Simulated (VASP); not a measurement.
Runs of VASP 6.6.1 on BN. The structure is that of space group P6_3/mmc (No. 194), or close to it. The cells are those of the table. 

| cell | gap on the mesh (eV) | pressure (GPa) |
| --- | --- | --- |
| a = 2.222, b = 2.222, c = 6.661 Å, angles 90.0, 90.0, 120.0°, 4 atoms | (b) | 135.3 |
| a = 2.316, b = 2.316, c = 6.661 Å, angles 90.0, 90.0, 120.0°, 4 atoms | 4.40 | 72.4 |
| a = 2.833, b = 2.833, c = 6.661 Å, angles 90.0, 90.0, 120.0°, 4 atoms | 3.40 | -53.9 |
| a = 2.128, b = 2.128, c = 6.661 Å, angles 90.0, 90.0, 120.0°, 4 atoms | 3.92 | (c) |
| a = 2.410, b = 2.410, c = 6.661 Å, angles 90.0, 90.0, 120.0°, 4 atoms | 4.25 | (a) |
| a = 2.598, b = 2.598, c = 6.661 Å, angles 90.0, 90.0, 120.0°, 4 atoms | 3.88 | -26.4 |
| a = 2.786, b = 2.786, c = 6.661 Å, angles 90.0, 90.0, 120.0°, 4 atoms | 3.49 | -50.7 |

Alike in all rows: task single point; level LDA; potentials or basis VASP PAW LDA potentials, release 64 (B, N); no spin polarisation; k mesh 12 × 12 × 4; cutoff (eV) 600; smearing gaussian 0.05 eV.

Problem. Fill in the values left out.

Solution. (a) 27.4; (b) 4.31; (c) 222.9.

Caveats: the stress differs along the axes, from -1 to 203 GPa (at least some runs); the stress differs along the axes, from -1 to 109 GPa (at least some runs); the stress differs along the axes, from -80 to -2 GPa (at least some runs); the stress differs along the axes, from -1 to 335 GPa (at least some runs); the stress differs along the axes, from -1 to 42 GPa (at least some runs); the stress differs along the axes, from -39 to -1 GPa (at least some runs); the stress differs along the axes, from -75 to -1 GPa (at least some runs).

A k mesh can miss the band edges.

Timing: 7 timed runs behind this (LDA single point; inputs of 4 atoms) took 20 to 51 s of wall time each (median 35 s), on one MPI rank of various AMD EPYC and Intel Xeon processors. Launch command: `mpirun -np 1 vasp_std > vasp.out`. The hosts were shared, so the times are rough.
